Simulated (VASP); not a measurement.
# Ga2O3 (C2/m) in VASP: relaxation of cell and atoms with LDA

Aim: the relaxation of cell and atoms of Ga2O3 with LDA.

Program: VASP 6.6.1. These are calculated values, not measurements. Logs are shortened: lines on timing, memory, paths and dates and some standing lists are left out, and cuts for length are marked.

## 1. The cell of the first run

Symmetry: C2/m, No. 12, monoclinic system. Conventional cell: a = 12.214 Å, b = 3.037 Å, c = 5.798 Å, α = 90.00°, β = 103.83°, γ = 90.00°. Ga (site symmetry m) has 4 O at 1.83 to 1.86 Å within 2.4 Å. Ga (site symmetry m) has 6 O at 1.94 to 2.07 Å within 2.6 Å. Within 2.4 Å of O (site symmetry m) lie 3 Ga at 1.83 to 1.94 Å. Within 2.5 Å of O (site symmetry m) lie 4 Ga at 1.86 to 2.07 Å. O (site symmetry m) has 3 Ga at 1.83 to 1.94 Å within 2.4 Å.

## 2. Relaxation of cell and atoms, LDA

INCAR

```
SYSTEM = Ga2O3
  ALGO = Normal
  EDIFF = 1E-6
  EDIFFG = -0.003
  ENCUT = 600
  GGA = CA
  IBRION = 2
  ISIF = 3
  ISMEAR = 0
  LASPH = .True.
  LCHARG = .False.
  LREAL = .False.
  LWAVE = .False.
  NELM = 60
  NSW = 100
  PREC = Accurate
  SIGMA = 0.01
```

KPOINTS

```
k-points
0
Gamma
  6 6 5
  0 0 0
```

POSCAR

```
Ga2O3
1.0
    6.1070000000     -1.5185500000      0.0000000000
    6.1070000000      1.5185500000      0.0000000000
   -1.3859888959      0.0000000000      5.6300087380
Ga O
4 6
Direct
    0.0905000000      0.0905000000      0.7946000000
    0.9095000000      0.9095000000      0.2054000000
    0.6586600000      0.6586600000      0.3140200000
    0.3413400000      0.3413400000      0.6859800000
    0.1645000000      0.1645000000      0.1098000000
    0.8355000000      0.8355000000      0.8902000000
    0.1733000000      0.1733000000      0.5632000000
    0.8267000000      0.8267000000      0.4368000000
    0.4959000000      0.4959000000      0.2566000000
    0.5041000000      0.5041000000      0.7434000000
```

Potentials or basis: VASP PAW LDA potentials, release 64 (Ga_d, O).

Command:

```
$ cat potpaw_LDA.64/Ga_d/POTCAR potpaw_LDA.64/O/POTCAR > POTCAR
$ mpirun -np 1 vasp_std > vasp.out
```

OUTCAR:

```text
SYSTEM = Ga2O3
   EDIFF = 1E-6
   EDIFFG = -0.003
   ENCUT = 600
   GGA = CA
   IBRION = 2
   ISIF = 3
   ISMEAR = 0
   LASPH = .True.
   LREAL = .False.
   NELM = 60
   NSW = 100
   PREC = Accurate

 ion  position               nearest neighbor table
   1  0.090  0.090  0.795-  10 1.83  10 1.83   5 1.83   7 1.86
   2  0.910  0.910  0.205-   9 1.83   9 1.83   6 1.83   8 1.86
   3  0.659  0.659  0.314-   9 1.94   5 1.94   5 1.94   8 2.01   7 2.07   7 2.07
   4  0.341  0.341  0.686-  10 1.94   6 1.94   6 1.94   7 2.01   8 2.07   8 2.07
   5  0.164  0.164  0.110-   1 1.83   3 1.94   3 1.94
   6  0.836  0.836  0.890-   2 1.83   4 1.94   4 1.94
   7  0.173  0.173  0.563-   1 1.86   4 2.01   3 2.07   3 2.07
   8  0.827  0.827  0.437-   2 1.86   3 2.01   4 2.07   4 2.07
   9  0.496  0.496  0.257-   2 1.83   2 1.83   3 1.94
  10  0.504  0.504  0.743-   1 1.83   1 1.83   4 1.94

  LATTYP: Found a base centered monoclinic cell.
 ALAT       =    12.2140000000
 B/A-ratio  =     0.2486572785
 C/A-ratio  =     0.4747093499
 COS(beta)  =    -0.2390419096

  Lattice vectors:

 A1 = (   6.1070000000,  -1.5185500000,   0.0000000000)
 A2 = (   6.1070000000,   1.5185500000,   0.0000000000)
 A3 = (  -1.3859888959,   0.0000000000,   5.6300087380)

Analysis of symmetry for initial positions (statically):
=====================================================================
 Subroutine PRICEL returns:
 Original cell was already a primitive cell.

 Routine SETGRP: Setting up the symmetry group for a
 base centered monoclinic supercell.

 Subroutine GETGRP returns: Found  4 space group operations
 (whereof  4 operations were pure point group operations)
 out of a pool of  4 trial point group operations.

The static configuration has the point symmetry C_2h.

Analysis of symmetry for dynamics (positions and initial velocities):
=====================================================================
 Subroutine PRICEL returns:
 Original cell was already a primitive cell.

 Routine SETGRP: Setting up the symmetry group for a
 base centered monoclinic supercell.

 Subroutine GETGRP returns: Found  4 space group operations
 (whereof  4 operations were pure point group operations)
 out of a pool of  4 trial point group operations.

The dynamic configuration has the point symmetry C_2h.

 Subroutine INISYM returns: Found  4 space group operations
 (whereof  4 operations are pure point group operations),
 and found     1 'primitive' translations

----------------------------------------------------------------------------------------

                                     Primitive cell

  volume of cell :     104.4230

  direct lattice vectors                    reciprocal lattice vectors
     6.107000000 -1.518550000  0.000000000     0.081873260 -0.329261467  0.020155462
     6.107000000  1.518550000  0.000000000     0.081873260  0.329261467  0.020155462
    -1.385988896  0.000000000  5.630008738     0.000000000  0.000000000  0.177619618

  length of vectors
     6.292967750  6.292967750  5.798100000     0.339886138  0.339886138  0.177619618

  position of ions in fractional coordinates (direct lattice)
     0.090500000  0.090500000  0.794600000
     0.909500000  0.909500000  0.205400000
     0.658660000  0.658660000  0.314020000
     0.341340000  0.341340000  0.685980000
     0.164500000  0.164500000  0.109800000
     0.835500000  0.835500000  0.890200000
     0.173300000  0.173300000  0.563200000
     0.826700000  0.826700000  0.436800000
     0.495900000  0.495900000  0.256600000
     0.504100000  0.504100000  0.743400000

  ion indices of the primitive-cell ions
   primitive index   ion index
                 1           1
                 2           2
                 3           3
                 4           4
                 5           5
                 6           6
                 7           7
                 8           8
                 9           9
                10          10

----------------------------------------------------------------------------------------

 KPOINTS: k-points

Automatic generation of k-mesh.
 Grid dimensions read from file:
 generate k-points for:    6    6    5

 Generating k-lattice:

  Cartesian coordinates                     Fractional coordinates (reciprocal lattice)
     0.013645543 -0.054876911  0.003359244     0.166666667  0.000000000  0.000000000
     0.013645543  0.054876911  0.003359244     0.000000000  0.166666667  0.000000000
     0.000000000  0.000000000  0.035523924     0.000000000  0.000000000  0.200000000

  Length of vectors
     0.056647690  0.056647690  0.035523924

  Shift w.r.t. Gamma in fractional coordinates (k-lattice)
     0.000000000  0.000000000  0.000000000

 Subroutine IBZKPT returns following result:
 ===========================================

 Found     55 irreducible k-points:

 Following reciprocal coordinates:
            Coordinates               Weight
  0.000000  0.000000  0.000000      1.000000
  0.166667  0.000000 -0.000000      4.000000
  0.333333  0.000000 -0.000000      4.000000
  0.500000 -0.000000  0.000000      2.000000
  0.166667  0.166667 -0.000000      2.000000
  0.333333  0.166667  0.000000      4.000000
[... 16 lines left out ...]
 -0.333333  0.166667  0.200000      4.000000
 -0.166667  0.166667  0.200000      4.000000
 [... further k-points ...]
   k-points           NKPTS =     55   k-points in BZ     NKDIM =     55   number of bands    NBANDS=     52
   number of dos      NEDOS =    301   number of ions     NIONS =     10
   total plane-waves  NPLWV = 120000
   dimension x,y,z NGX =    50 NGY =   50 NGZ =   48
   dimension x,y,z NGXF=   100 NGYF=  100 NGZF=   96
   ions per type =               4   6
   NGX,Y,Z   is equivalent  to a cutoff of  13.21, 13.21, 13.76 a.u.
   NGXF,Y,Z  is equivalent  to a cutoff of  26.42, 26.42, 27.53 a.u.
 SYSTEM =  Ga2O3
   PREC   = accura    normal or accurate (medium, high low for compatibility)
   ISTART =      0    job   : 0-new  1-cont  2-samecut
   ICHARG =      2    charge: 1-file 2-atom 10-const
   ISPIN  =      1    spin polarized calculation?
   LNONCOLLINEAR =      F non collinear calculations
   LSORBIT =      F    spin-orbit coupling
   LASPH  =      T    aspherical Exc in radial PAW
   ENCUT  =  600.0 eV  44.10 Ry    6.64 a.u.  12.57 12.57 11.58*2*pi/ulx,y,z
   NELM   =     60;   NELMIN=  2; NELMDL= -5     # of ELM steps
   EDIFF  = 0.1E-05   stopping-criterion for ELM
   LREAL  =      F    real-space projection
   EDIFFG = -.3E-02   stopping-criterion for IOM
   NSW    =    100    number of steps for IOM
   IBRION =      2    ionic relax: 0-MD 1-quasi-New 2-CG
   NFREE  =      1    steps in history (QN), initial steepest desc. (CG)
   ISIF   =      3    stress and relaxation
   ISYM   =      2    0-nonsym 1-usesym 2-fastsym
   POTIM  = 0.5000    time-step for ionic-motion
   TEBEG  =    0.0;   TEEND  =   0.0 temperature during run
   PSTRESS=    0.0 pullay stress
   NELECT =      88.0000    total number of electrons
   NUPDOWN=      -1.0000    fix difference up-down
   EMIN   =  10.00;   EMAX   =-10.00  energy-range for DOS
   EFERMI =   0.00;   METHOD = LEGACY
   ISMEAR =     0;   SIGMA  =   0.01  broadening in eV -4-tet -1-fermi 0-gaus
   EFERMI_NEDOS =   21; number of points for ismear=-14 and -15
   IALGO  =     38    algorithm
   IMIX   =      4    mixing-type and parameters
     AMIX     =   0.40;   BMIX     =  1.00
     AMIX_MAG =   1.60;   BMIX_MAG =  1.00
  volume/ion in A,a.u.               =      10.44        70.47
  Fermi-wavevector in a.u.,A,eV,Ry     =   1.546335  2.922150 32.533613  2.391153
  Thomas-Fermi vector in A             =   2.651586
   LORBIT       =      0    0 simple, 1 ext, 2 COOP (PROOUT), +10 PAW based schemes
   GGA     = CA    functional components
   LHFCALC =     F    Hartree Fock is set to
   AEXX    =    0.0000 exact exchange contribution
   IVDW    =     0    specifies the selected vdW correction
   LEPSILON=     F    determine dielectric tensor
   LRPA    =     F    only Hartree local field effects (RPA)
 conjugate gradient relaxation of ions
 non-spin polarized calculation
 Gauss-broadening in eV      SIGMA  =   0.01
  energy-cutoff  :      600.00
  volume of cell :      104.42
 maximum number of plane-waves:      3514
   NGX = 25   NGY = 25   NGZ = 23

--------------------------------------- Ionic step        1  -------------------------------------------

 number of electron      88.0000002 magnetization

 Free energy of the ion-electron system (eV)
  ---------------------------------------------------
  ext. energy  EPLUGINS =         0.00000000
  ---------------------------------------------------
  free energy    TOTEN  =       -68.23998091 eV

  energy without entropy =      -68.23998091  energy(sigma->0) =      -68.23998091

------------------------ aborting loop because EDIFF is reached ----------------------------------------

  FORCE on cell =-STRESS in cart. coord.  units (eV):
  Direction    XX          YY          ZZ          XY          YZ          ZX
  --------------------------------------------------------------------------------------
  -------------------------------------------------------------------------------------
  Total       -1.6379389     -1.5560022     -2.0009355      0.0000000      0.0000000      0.0121122
  in kB      -25.1311407    -23.8739742    -30.7006513      0.0000000      0.0000000      0.1858399
  external PRESSURE =     -26.5685887 kB  Pullay stress =       0.0000000 kB
[... 113 lines left out ...]
  FREE ENERGIE OF THE ION-ELECTRON SYSTEM (eV)
  ---------------------------------------------------
  free  energy   TOTEN  =       -68.2519455175 eV

  energy  without entropy=      -68.2519455175  energy(sigma->0) =      -68.25194552

[... ionic steps 4 to 24 ...]

--------------------------------------- Ionic step       25  -------------------------------------------

 number of electron      87.9999998 magnetization

------------------------ aborting loop because EDIFF is reached ----------------------------------------
[... 83 lines left out ...]
--------------------------------------- Ionic step       27  -------------------------------------------

 number of electron      87.9999998 magnetization

 Free energy of the ion-electron system (eV)
  ---------------------------------------------------
  ext. energy  EPLUGINS =         0.00000000
  ---------------------------------------------------
  free energy    TOTEN  =       -68.25408542 eV

  energy without entropy =      -68.25408542  energy(sigma->0) =      -68.25408542

 E-fermi :   3.8949     XC(G=0): -12.3034

 val. band max:        3.7628703725   @ k =   0.0000   0.0000   0.0000
 cond. band min:       6.2278944045   @ k =   0.0000   0.0000   0.0000
 fundamental gap:      2.4650240319
 Fermi energy:         3.8949369179

 k-point     1 :       0.0000    0.0000    0.0000
  band No.  band energies     occupation
      1     -15.0891      2.00000
      2     -13.8046      2.00000
      3     -13.7931      2.00000
      4     -13.6900      2.00000
      5     -13.1649      2.00000
      6     -13.1602      2.00000
[... 1309 lines left out ...]
     51      13.2674      0.00000
     52      13.5562      0.00000

 [... further k-points ...]

------------------------ aborting loop because EDIFF is reached ----------------------------------------

  FORCE on cell =-STRESS in cart. coord.  units (eV):
  Direction    XX          YY          ZZ          XY          YZ          ZX
  --------------------------------------------------------------------------------------
  -------------------------------------------------------------------------------------
  Total       -0.0073246      0.0221904      0.0111863      0.0000000      0.0000000     -0.0078910
  in kB       -0.1140830      0.3456227      0.1742301      0.0000000      0.0000000     -0.1229044
  external PRESSURE =       0.1352566 kB  Pullay stress =       0.0000000 kB
[... 25 lines left out ...]
  FREE ENERGIE OF THE ION-ELECTRON SYSTEM (eV)
  ---------------------------------------------------
  free  energy   TOTEN  =       -68.2540854210 eV

  energy  without entropy=      -68.2540854210  energy(sigma->0) =      -68.25408542

 reached required accuracy - stopping structural energy minimisation
```

It took 2.6 h on 1 thread of Oxide Virtual Turin-like, shared host; peak memory 0.43 GiB.

Results:

| Item | Value |
| --- | --- |
| Free energy | -68.2541 eV |
| Relaxed volume | 10.29 Å³/atom |
| Relaxed cell | a = 6.262 Å, b = 6.262 Å, c = 5.763 Å, α = 103.32°, β = 103.32°, γ = 27.94° |
| Space group after relaxing (to 0.1 Å) | C2/m (No. 12) |
| Energy gained by relaxing | 1.4 meV/atom |
| Ionic steps | 27 |
| Pressure after relaxing | 0.0 GPa |
| Band gap on the k mesh | 2.46 eV |

Forces in eV/Å, atoms in the order of the input:
```
Ga   0.003  0.000  0.000
Ga  -0.003  0.000  0.000
Ga  -0.001  0.000  0.002
Ga   0.001  0.000 -0.002
O    0.001  0.000 -0.001
O   -0.001  0.000  0.001
O    0.000  0.000  0.000
O    0.000  0.000  0.000
O    0.000  0.000  0.000
O    0.000  0.000  0.000
```

The path:
| step | energy change (eV) | largest force (eV/Å) | pressure (GPa) | volume (Å³) |
| --- | --- | --- | --- | --- |
| 1 | 0.0000 | 0.0952 | -2.66 | 104.42 |
| 2 | -0.0016 | 0.1728 | 2.66 | 101.83 |
| 3 | -0.0120 | 0.0851 | 0.06 | 103.08 |
| 4 | -0.0120 | 0.0845 | 0.09 | 103.05 |
| 5 | -0.0129 | 0.0591 | 0.01 | 103.02 |
| 6 | -0.0129 | 0.0598 | 0.02 | 103.02 |
| 7 | -0.0133 | 0.0373 | -0.06 | 103.02 |
| 8 | -0.0134 | 0.0512 | -0.10 | 103.02 |
| 9 | -0.0137 | 0.0205 | 0.00 | 102.97 |
| 10 | -0.0138 | 0.0238 | 0.05 | 102.94 |
| 11 | -0.0138 | 0.0263 | 0.05 | 102.93 |
| 12 | -0.0139 | 0.0231 | -0.05 | 102.94 |
| 13 | -0.0139 | 0.0236 | -0.11 | 102.96 |
| 14 | -0.0140 | 0.0213 | -0.01 | 102.93 |
| 15 | -0.0140 | 0.0188 | 0.01 | 102.89 |
| 16 | -0.0140 | 0.0324 | 0.16 | 102.79 |
| 17 | -0.0140 | 0.0203 | 0.01 | 102.86 |
| 18 | -0.0141 | 0.0075 | 0.04 | 102.86 |
| 19 | -0.0141 | 0.0082 | 0.05 | 102.86 |
| 20 | -0.0141 | 0.0063 | -0.11 | 102.88 |
| 21 | -0.0141 | 0.0074 | -0.06 | 102.88 |
| 22 | -0.0141 | 0.0064 | 0.01 | 102.88 |
| 23 | -0.0141 | 0.0092 | 0.00 | 102.87 |
| 24 | -0.0141 | 0.0145 | 0.03 | 102.87 |
| 25 | -0.0141 | 0.0079 | -0.01 | 102.87 |
| 26 | -0.0141 | 0.0033 | 0.02 | 102.87 |
| 27 | -0.0141 | 0.0026 | 0.01 | 102.87 |

Final structure:
```yaml
crystal:
  lattice:
    - [6.07662, -1.51179, 0.00589]
    - [6.07662, 1.51179, 0.00589]
    - [-1.37368, 0.00000, 5.59739]
  atoms:
    - { symbol: Ga, position: [0.09081, 0.09081, 0.79523] }
    - { symbol: Ga, position: [0.90919, 0.90919, 0.20477] }
    - { symbol: Ga, position: [0.65894, 0.65894, 0.31439] }
    - { symbol: Ga, position: [0.34106, 0.34106, 0.68561] }
    - { symbol: O, position: [0.16611, 0.16611, 0.10952] }
    - { symbol: O, position: [0.83389, 0.83389, 0.89048] }
    - { symbol: O, position: [0.17299, 0.17299, 0.56170] }
    - { symbol: O, position: [0.82701, 0.82701, 0.43830] }
    - { symbol: O, position: [0.49646, 0.49646, 0.25563] }
    - { symbol: O, position: [0.50354, 0.50354, 0.74437] }
```
